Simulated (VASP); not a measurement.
# AlSi12N16 (a cell with a defect) in VASP: notebook, part 2 of 2

VASP 6.6.1. The steps go on from the part before.

### 3 Single point, PBE, collinear spin

The input, INCAR:

```
  PREC = Accurate
  ENCUT = 520
  EDIFF = 1E-6
  ISMEAR = -1
  SIGMA = 0.01
  LREAL = F
  LASPH = T
  NELM = 200
  ALGO = Normal
  ISIF = 2
  LWAVE = F
  LCHARG = F
  ISPIN = 2
  MAGMOM = 0.01 0.02 0 0.01 0 0.01 0.02 0.03 0 0.01 0 0 0 0 0 0.01 0.01 0 0 0.01 0 0 0.02 0 0 0.02 0.01 0 0.07
  LORBIT = 11
  NUPDOWN = 1.0
  GGA = PE
  NBANDS = 90
  GGA_COMPAT = F
```

The input, KPOINTS:

```
regular mesh
0
Gamma
  1 1 1
```

The input, POSCAR:

```
AlSi12N16
1.0
    7.6633883300      0.0000000000      0.0000000000
   -3.8316941700      6.6366889800      0.0000000000
    0.0000000000      0.0000000000      5.8522780000
Si N Al
12 16 1
Direct
    0.2329332314      0.8441980658      0.3707214524
    0.4076234845      0.2264763355      0.1329413948
    0.8225987490      0.5895915888      0.1236632983
    0.1771376976      0.4187291296      0.3705123031
    0.5973990702      0.7719407999      0.3706038913
    0.7722611742      0.1766023696      0.1209209474
    0.2315462617      0.8109334363      0.8711891335
    0.4087084641      0.2270882370      0.6070296045
    0.8224095562      0.5889227312      0.6173291836
    0.1793756629      0.4084776322      0.8706623301
    0.6053062464      0.7766457062      0.8704248158
    0.7728837022      0.1764195977      0.6208027028
    0.3373901265      0.6833939354      0.3708043261
    0.6660354462      0.3304935649      0.1274754890
    0.9663706643      0.6741275677      0.3706491729
    0.2620615243      0.9626551763      0.1026967618
    0.6672607469      0.6986996097      0.1202984547
    0.3267042394      0.3034285630      0.3702380509
    0.0356137622      0.3393984571      0.1181712489
    0.7245444656      0.0362707972      0.3709145396
    0.3416756756      0.6655344274      0.8710854132
    0.6665121660      0.3300392721      0.6134852104
    0.9621652969      0.6517376380      0.8703462139
    0.2607732515      0.9627651709      0.6393131017
    0.6647157052      0.6956916339      0.6206588272
    0.3262796222      0.2880559878      0.8699817404
    0.0359262527      0.3404313517      0.6229722853
    0.6728558167      0.0339250492      0.8707711766
    0.0445284614      0.0001244597     -0.1374020510
```

Potentials or basis: VASP PAW PBE potentials, release 64 (Si, N, Al).

Started as:

```
> cat potpaw_PBE.64/Si/POTCAR potpaw_PBE.64/N/POTCAR potpaw_PBE.64/Al/POTCAR > POTCAR
> mpirun -np 1 vasp_gam > vasp.out
```

OUTCAR:

```text
PREC = Accurate
   ENCUT = 520
   EDIFF = 1E-6
   ISMEAR = -1
   LREAL = F
   LASPH = T
   NELM = 200
   ISIF = 2
   ISPIN = 2
   LORBIT = 11
   NUPDOWN = 1.0
   GGA = PE

 ion  position               nearest neighbor table
   1  0.233  0.844  0.371-  16 1.77  13 1.77  24 1.77  15 1.79   8 2.90   2 2.90   7 2.93   7 2.94
                             4 3.07   3 3.11   9 3.11   5 3.11
   2  0.408  0.226  0.133-  14 1.73  18 1.74  16 1.76  26 1.81   8 2.77   1 2.90  29 2.90   3 3.00
                             6 3.00   8 3.08  10 3.13   4 3.13
   3  0.823  0.590  0.124-  14 1.73  15 1.73  23 1.75  17 1.76   9 2.89   9 2.96   6 2.99   2 3.00
                            11 3.07   5 3.07   7 3.09   1 3.11  29 3.13
   4  0.177  0.419  0.371-  27 1.75  19 1.75  18 1.76  13 1.77  10 2.93  10 2.93   5 3.00   1 3.07
                            12 3.07   6 3.07   2 3.13   8 3.14
   5  0.597  0.772  0.371-  17 1.75  25 1.75  13 1.75  20 1.75  11 2.93  11 2.93   4 3.00   6 3.06
                            12 3.06   3 3.07   9 3.07   1 3.11
   6  0.772  0.177  0.121-  14 1.74  20 1.74  28 1.76  19 1.76  12 2.93  12 2.93   3 2.99   2 3.00
                            11 3.04   5 3.06   4 3.07  10 3.08
   7  0.232  0.811  0.871-  21 1.70  16 1.72  24 1.73  23 1.80  29 2.50  10 2.90   1 2.93   1 2.94
                            11 3.00   3 3.09   9 3.10
   8  0.409  0.227  0.607-  22 1.72  18 1.74  24 1.77  26 1.81   2 2.77  29 2.86   1 2.90   9 2.99
                            12 3.00   2 3.08   4 3.14  10 3.14
   9  0.822  0.589  0.617-  22 1.73  15 1.73  23 1.75  25 1.77   3 2.89   3 2.96  12 2.99   8 2.99
[... 11 lines left out ...]
  17  0.667  0.699  0.120-  11 1.73   5 1.75   3 1.76
  18  0.327  0.303  0.370-   8 1.74   2 1.74   4 1.76
  19  0.036  0.339  0.118-  10 1.73   4 1.75   6 1.76
  20  0.725  0.036  0.371-  12 1.74   6 1.74   5 1.75
  21  0.342  0.666  0.871-   7 1.70  10 1.73  11 1.76
  22  0.667  0.330  0.613-   8 1.72   9 1.73  12 1.74
  23  0.962  0.652  0.870-   9 1.75   3 1.75   7 1.80  29 2.42
  24  0.261  0.963  0.639-   7 1.73   8 1.77   1 1.77  29 2.24
  25  0.665  0.696  0.621-  11 1.74   5 1.75   9 1.77
  26  0.326  0.288  0.870-  10 1.78   2 1.81   8 1.81  29 2.18
  27  0.036  0.340  0.623-  10 1.73   4 1.75  12 1.76
  28  0.673  0.034  0.871-  12 1.76   6 1.76  11 1.77
[... 326 lines left out ...]
      2      -9.6784      1.00000
      3      -9.5008      1.00000
      4      -8.8585      1.00000
      5      -8.7391      1.00000
      6      -8.6989      1.00000
[... 69 lines left out ...]
     76      12.4017      0.00000
     77      13.5480      0.00000
 [bands above 77 left out]

------------------------ aborting loop because EDIFF is reached ----------------------------------------

  FORCE on cell =-STRESS in cart. coord.  units (eV):
  Direction    XX          YY          ZZ          XY          YZ          ZX
  --------------------------------------------------------------------------------------
  -------------------------------------------------------------------------------------
  Total       -1.8256838      0.4627025     27.5399829     -0.1947254      0.0264784      0.0019380
  in kB       -9.8274057      2.4906642    148.2439578     -1.0481799      0.1425297      0.0104320
  external PRESSURE =      46.9690721 kB  Pullay stress =       0.0000000 kB

 VOLUME and BASIS-vectors are now :
 -----------------------------------------------------------------------------
  energy-cutoff  :      520.00
  volume of cell :      297.64
      direct lattice vectors                 reciprocal lattice vectors
     7.663388330  0.000000000  0.000000000     0.130490582  0.075338772  0.000000000
    -3.831694170  6.636688980  0.000000000     0.000000000  0.150677545  0.000000000
     0.000000000  0.000000000  5.852278000     0.000000000  0.000000000  0.170873632

 POSITION                                       TOTAL-FORCE (eV/Angst)
 -----------------------------------------------------------------------------------
     -1.44965      5.60268      2.16957        -0.011273     -0.006246     -0.006943
      2.25599      1.50305      0.77801        -0.006025     -0.009562     -0.008215
      4.04476      3.91294      0.72371         0.005984      0.006272     -0.011112
     -0.24697      2.77898      2.16834        -0.000802     -0.010171     -0.001591
      1.62026      5.12313      2.16888         0.006034     -0.001218     -0.000439
      5.24145      1.17206      0.70766         0.006654      0.002228      0.000152
[... 21 lines left out ...]
      5.02637      0.22515      5.09599         0.012399      0.001761     -0.006136
      0.34076      0.00083      5.04816         0.012127     -0.002644      0.046124
 -----------------------------------------------------------------------------------
    total drift:                                0.000186     -0.000415     -0.000344

  FREE ENERGIE OF THE ION-ELECTRON SYSTEM (eV)
  ---------------------------------------------------
  free  energy   TOTEN  =      -223.5377243556 eV

  energy  without entropy=     -223.5377243556  energy(sigma->0) =     -223.53772436

 total charge

# of ion       s       p       d       tot
------------------------------------------
    1        0.658   0.932   0.000   1.590
    2        0.657   0.946   0.000   1.603
    3        0.661   0.964   0.000   1.625
    4        0.668   0.942   0.000   1.610
    5        0.661   0.954   0.000   1.615
    6        0.660   0.952   0.000   1.611
[... 21 lines left out ...]
   28        1.217   2.702   0.000   3.919
   29        0.569   0.253   0.000   0.821
--------------------------------------------------
tot         27.976  55.274   0.000  83.251

 magnetization (x)

# of ion       s       p       d       tot
------------------------------------------
    1        0.027   0.052   0.000   0.079
    2        0.003   0.026   0.000   0.029
    3        0.000   0.004   0.000   0.004
    4        0.015   0.014   0.000   0.029
    5        0.001   0.001   0.000   0.003
    6        0.000   0.001   0.000   0.001
[... 21 lines left out ...]
   28       -0.000   0.001   0.000   0.001
   29        0.003   0.025   0.000   0.029
--------------------------------------------------
tot          0.131   0.188   0.000   0.319
```

stdout:

```text
POSCAR found type information on POSCAR SiN Al
 POSCAR found :  3 types and      29 ions
 scaLAPACK will be used
 -----------------------------------------------------------------------------
|                                                                             |
|                                                                             |
|     You have a (more or less) 'large supercell' and for larger cells it     |
|     might be more efficient to use real-space projection operators.         |
|     Therefore, try LREAL= Auto in the INCAR file.                           |
|     Mind: For very accurate calculation, you might also keep the            |
|     reciprocal projection scheme (i.e. LREAL=.FALSE.).                      |
|                                                                             |
 -----------------------------------------------------------------------------

 LDA part: xc-table for (Slater+PW92), standard interpolation
 POSCAR, INCAR and KPOINTS ok, starting setup
 FFT: planning ... GRIDC
 FFT: planning ... GRID_SOFT
 FFT: planning ... GRID
 WAVECAR not read
 entering main loop
```

Wall time 2.8 min (1 thread of Intel Xeon Platinum 8259CL at 2.50GHz (Skylake/Cascade Lake), shared host); peak memory 0.54 GiB.

What came out:

| Quantity | Value |
| --- | --- |
| Free energy | -223.5377 eV |
| Pressure | 4.7 GPa |
| Largest force | 0.048 eV/Å |
| Net moment | 1.00 μB per cell |
| Site moments | Si +0.08, +0.03, +0.00, +0.04 (each value once); N -0.00, +0.01, +0.03, +0.00 (each value once); Al +0.03 μB |
| Valence electrons inside the program's atomic spheres | Si 1.59, 1.60, 1.62, 1.61, 1.67, 1.63, 1.64 (each value once); N 3.91, 3.97, 3.94, 3.93, 3.98, 3.92 (each value once); Al 0.82 |

Forces on the atoms (eV/Å):
```
Si  -0.011 -0.006 -0.007
Si  -0.006 -0.010 -0.008
Si   0.006  0.006 -0.011
Si  -0.001 -0.010 -0.002
Si   0.006 -0.001  0.000
Si   0.007  0.002  0.000
Si  -0.022  0.010  0.003
Si  -0.020 -0.006  0.011
Si   0.002 -0.003  0.003
Si  -0.001 -0.016  0.001
Si  -0.005 -0.011  0.002
Si  -0.003  0.002 -0.007
N    0.000  0.000  0.000
N    0.002  0.000  0.001
N    0.005  0.004  0.000
N   -0.004  0.005 -0.006
N   -0.007 -0.012 -0.004
N    0.006 -0.002  0.005
N   -0.001  0.005 -0.004
N   -0.005 -0.002 -0.001
N   -0.006  0.001 -0.006
N    0.005 -0.002  0.000
N   -0.009  0.010  0.000
N    0.020  0.003  0.003
N    0.008  0.025 -0.003
N    0.007  0.013 -0.010
N    0.004 -0.004  0.000
N    0.012  0.002 -0.006
Al   0.012 -0.003  0.046
```

Stress tensor (GPa, compression positive):
```
-0.98 -0.10  0.00
-0.10  0.25  0.01
 0.00  0.01 14.82
```

Caveat: the k points lie up to 1.07 Å⁻¹ apart; the total moment is fixed, so each spin has its own Fermi level.
